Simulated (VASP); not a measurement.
# HC8 in VASP: single point with PBE

Aim: the single point of HC8 with PBE.

Program: VASP 6.6.1. These are calculated values, not measurements. Logs are shortened: lines on timing, memory, paths and dates and some standing lists are left out, and cuts for length are marked.

## Step 1: The cell of the first run

The cell holds a slab with vacuum, 9 atoms: a = 2.526 Å, b = 2.526 Å, c = 27.172 Å, α = 90.00°, β = 90.00°, γ = 120.00°.

## Step 2: Single point, PBE

The input, INCAR:

```
PREC = Accurate
ENCUT = 520
EDIFF = 1E-6
ISMEAR = 0
SIGMA = 0.05
LREAL = False
LASPH = True
NELM = 120
ALGO = Normal
ISIF = 2
LWAVE = False
LCHARG = False
LDIPOL = True
IDIPOL = 3
DIPOL = 0.5 0.5 0.363
GGA = PE
NBANDS = 26
GGA_COMPAT = False
NELMDL = -8
```

The input, KPOINTS:

```
Automatic mesh
0
Gamma
  15 15 1
```

The input, POSCAR:

```
HC8
1.0
    2.5255210061      0.0000000290      0.0000000000
   -1.2627605281      2.1871653346      0.0000000000
    0.0000000000      0.0000000000     27.1721875550
C H
8 1
Direct
    1.0000000000      0.0000000000      0.2582022056
    0.6666666667      0.3333333333      0.2761363682
    0.6666666667      0.3333333333      0.3333371933
    0.3333333333      0.6666666667      0.3522162345
    0.3333333333      0.6666666667      0.4093395561
    0.0000000000      0.0000000000      0.4279862194
    0.0000000000      0.0000000000      0.4860546331
    0.6666666667      0.3333333333      0.5042617869
    1.0000000000      0.0000000000      0.2173782503
```

Potentials or basis: VASP PAW PBE potentials, release 64 (C, H).

Launch:

```
$ cat potpaw_PBE.64/C/POTCAR potpaw_PBE.64/H/POTCAR > POTCAR
$ mpirun -np 1 vasp_std > vasp.out
```

OUTCAR:

```text
PREC = Accurate
   ENCUT = 520
   EDIFF = 1E-6
   ISMEAR = 0
   LREAL = False
   LASPH = True
   NELM = 120
   ISIF = 2
   GGA = PE
   NELMDL = -8

 ion  position               nearest neighbor table
   1  0.000  0.000  0.258-   9 1.11   2 1.54   2 1.54   2 1.54
   2  0.667  0.333  0.276-   1 1.54   1 1.54   1 1.54   3 1.55
   3  0.667  0.333  0.333-   4 1.55   4 1.55   4 1.55   2 1.55
   4  0.333  0.667  0.352-   3 1.55   3 1.55   3 1.55   5 1.55
   5  0.333  0.667  0.409-   6 1.54   6 1.54   6 1.54   4 1.55
   6  0.000  0.000  0.428-   5 1.54   5 1.54   5 1.54   7 1.58
   7  0.000  0.000  0.486-   8 1.54   8 1.54   8 1.54   6 1.58
   8  0.667  0.333  0.504-   7 1.54   7 1.54   7 1.54
   9  0.000  0.000  0.217-   1 1.11

  LATTYP: Found a hexagonal cell.
 ALAT       =     2.5255210061
 C/A-ratio  =    10.7590423874

  Lattice vectors:

 A1 = (   2.5255210061,   0.0000000290,   0.0000000000)
 A2 = (  -1.2627605281,   2.1871653346,   0.0000000000)
 A3 = (   0.0000000000,   0.0000000000,  27.1721875550)

Analysis of symmetry for initial positions (statically):
=====================================================================
 Subroutine PRICEL returns:
 Original cell was already a primitive cell.

 Routine SETGRP: Setting up the symmetry group for a
 hexagonal supercell.

 Subroutine GETGRP returns: Found  6 space group operations
 (whereof  6 operations were pure point group operations)
 out of a pool of 24 trial point group operations.

The static configuration has the point symmetry C_3v.

Analysis of symmetry for dynamics (positions and initial velocities):
=====================================================================
 Subroutine PRICEL returns:
 Original cell was already a primitive cell.

 Routine SETGRP: Setting up the symmetry group for a
 hexagonal supercell.

 Subroutine GETGRP returns: Found  6 space group operations
 (whereof  6 operations were pure point group operations)
 out of a pool of 24 trial point group operations.

The dynamic configuration has the point symmetry C_3v.

 Subroutine INISYM returns: Found  6 space group operations
 (whereof  6 operations are pure point group operations),
 and found     1 'primitive' translations

----------------------------------------------------------------------------------------

                                     Primitive cell

  volume of cell :     150.0919

[... 114 lines left out ...]
   NUPDOWN=      -1.0000    fix difference up-down
   EMIN   =  10.00;   EMAX   =-10.00  energy-range for DOS
   EFERMI =   0.00;   METHOD = LEGACY
   ISMEAR =     0;   SIGMA  =   0.05  broadening in eV -4-tet -1-fermi 0-gaus
   EFERMI_NEDOS =   21; number of points for ismear=-14 and -15
   IALGO  =     38    algorithm
   IMIX   =      4    mixing-type and parameters
     AMIX     =   0.40;   BMIX     =  1.00
     AMIX_MAG =   1.60;   BMIX_MAG =  1.00
  volume/ion in A,a.u.               =      16.68       112.54
  Fermi-wavevector in a.u.,A,eV,Ry     =   0.988084  1.867207 13.283496  0.976309
  Thomas-Fermi vector in A             =   2.119585
   LORBIT       =      0    0 simple, 1 ext, 2 COOP (PROOUT), +10 PAW based schemes
   GGA     = PE    functional components
   LHFCALC =     F    Hartree Fock is set to
   AEXX    =    0.0000 exact exchange contribution
   IVDW    =     0    specifies the selected vdW correction
   LEPSILON=     F    determine dielectric tensor
   LRPA    =     F    only Hartree local field effects (RPA)
 non-spin polarized calculation
 Gauss-broadening in eV      SIGMA  =   0.05
  energy-cutoff  :      520.00
  volume of cell :      150.09
 maximum number of plane-waves:      4085
 NGX is ok and might be reduce to    20

 number of electron      32.9999999 magnetization

 dipolmoment           0.000000      0.000000      0.112347 electrons x Angstroem

 Free energy of the ion-electron system (eV)
  ---------------------------------------------------
  ext. energy  EPLUGINS =         0.00000000
  ---------------------------------------------------
  free energy    TOTEN  =       -74.07773571 eV

  energy without entropy =      -74.06734835  energy(sigma->0) =      -74.07254203

 E-fermi :   0.8599     XC(G=0):  -4.8742

 val. band max:        0.8581157339   @ k =   0.2667  -0.0000   0.0000
 cond. band min:       0.8679072553   @ k =   0.0000   0.0000   0.0000
 fundamental gap:      0.0097915214
 Fermi energy:         0.8599331380

 k-point     1 :       0.0000    0.0000    0.0000
  band No.  band energies     occupation
      1     -21.5185      2.00000
      2     -20.2642      2.00000
      3     -18.5403      2.00000
      4     -16.5974      2.00000
      5     -12.5222      2.00000
      6      -9.5384      2.00000
[... 685 lines left out ...]
     25      10.0054      0.00000
     26      10.3891      0.00000

 [... further k-points ...]

------------------------ aborting loop because EDIFF is reached ----------------------------------------

 vacuum level on the upper side and lower side of the slab       (xc-potential included)         1.580        -2.041

  FORCE on cell =-STRESS in cart. coord.  units (eV):
  Direction    XX          YY          ZZ          XY          YZ          ZX
  --------------------------------------------------------------------------------------
  -------------------------------------------------------------------------------------
  Total        0.1613148      0.1613148     -1.7441004      0.0000000     -0.0000000     -0.0000000
  in kB        1.7219782      1.7219782    -18.6176496      0.0000000     -0.0000000     -0.0000000
  external PRESSURE =      -5.0578978 kB  Pullay stress =       0.0000000 kB

 VOLUME and BASIS-vectors are now :
 -----------------------------------------------------------------------------
  energy-cutoff  :      520.00
  volume of cell :      150.09
      direct lattice vectors                 reciprocal lattice vectors
     2.525521006  0.000000029  0.000000000     0.395957900  0.228606406  0.000000000
    -1.262760528  2.187165335  0.000000000    -0.000000005  0.457212803  0.000000000
     0.000000000  0.000000000 27.172187555     0.000000000  0.000000000  0.036802337

 POSITION                                       TOTAL-FORCE (eV/Angst)
 -----------------------------------------------------------------------------------
      0.00000      0.00000      7.01592        -0.000000     -0.000000     -0.013619
      1.26276      0.72906      7.50323         0.000000      0.000000     -0.001299
      1.26276      0.72906      9.05750         0.000000     -0.000000      0.016961
     -0.00000      1.45811      9.57049        -0.000000      0.000000     -0.072471
     -0.00000      1.45811     11.12265         0.000000      0.000000      0.254415
      0.00000      0.00000     11.62932         0.000000     -0.000000     -0.247681
      0.00000      0.00000     13.20717         0.000000     -0.000000      3.986552
      1.26276      0.72906     13.70190        -0.000000     -0.000000     -3.907811
      0.00000      0.00000      5.90664         0.000000     -0.000000     -0.015048
 -----------------------------------------------------------------------------------
    total drift:                               -0.000000      0.000000     -0.000355

  FREE ENERGIE OF THE ION-ELECTRON SYSTEM (eV)
  ---------------------------------------------------
  free  energy   TOTEN  =       -74.0777357108 eV

  energy  without entropy=      -74.0673483472  energy(sigma->0) =      -74.07254203

 vacuum level on the upper side and lower side of the slab         6.176         2.493
```

OSZICAR:

```text
N       E                     dE             d eps       ncg     rms          rms(c)
DAV:   1     0.221072043312E+03    0.22107E+03   -0.14480E+04  1436   0.105E+03
DAV:   2    -0.559274824832E+02   -0.27700E+03   -0.25969E+03  1970   0.258E+02
DAV:   3    -0.767251892075E+02   -0.20798E+02   -0.20398E+02  1826   0.737E+01
[... 19 lines left out ...]
DAV:  23    -0.740777256570E+02   -0.15575E-04   -0.12486E-06  1260   0.638E-03    0.463E-04
DAV:  24    -0.740777299455E+02   -0.42885E-05   -0.27483E-07  1270   0.260E-03    0.320E-04
DAV:  25    -0.740777332292E+02   -0.32837E-05   -0.27143E-07  1192   0.154E-03    0.250E-04
DAV:  26    -0.740777349692E+02   -0.17400E-05   -0.14614E-07  1172   0.153E-03    0.115E-04
DAV:  27    -0.740777357108E+02   -0.74160E-06   -0.29500E-08  1280   0.895E-04
   1 F= -.74077736E+02 E0= -.74072542E+02  d E =-.103874E-01
```

stdout:

```text
POSCAR found type information on POSCAR C H
 POSCAR found :  2 types and       9 ions
 scaLAPACK will be used
 LDA part: xc-table for (Slater+PW92), standard interpolation
 POSCAR, INCAR and KPOINTS ok, starting setup
 FFT: planning ... GRIDC
 FFT: planning ... GRID_SOFT
 FFT: planning ... GRID
 WAVECAR not read
 entering main loop
```

Wall time 3.8 min (1 thread of Intel Xeon (Emerald Rapids), shared host); peak memory 0.31 GiB.

Results:

```yaml
Free_energy: -74.0777 eV
Largest_force: 3.987 eV/Å
Band_gap_on_the_k_mesh: zero (an odd number of electrons rules out a gap without spin polarisation)
```

Forces in eV/Å, atoms in the order of the input:
```
C    0.000  0.000 -0.014
C    0.000  0.000 -0.001
C    0.000  0.000  0.017
C    0.000  0.000 -0.072
C    0.000  0.000  0.254
C    0.000  0.000 -0.248
C    0.000  0.000  3.987
C    0.000  0.000 -3.908
H    0.000  0.000 -0.015
```

Caveat: an odd number of electrons without spin polarisation forces a metal; a magnetic or distorted state may lie lower.
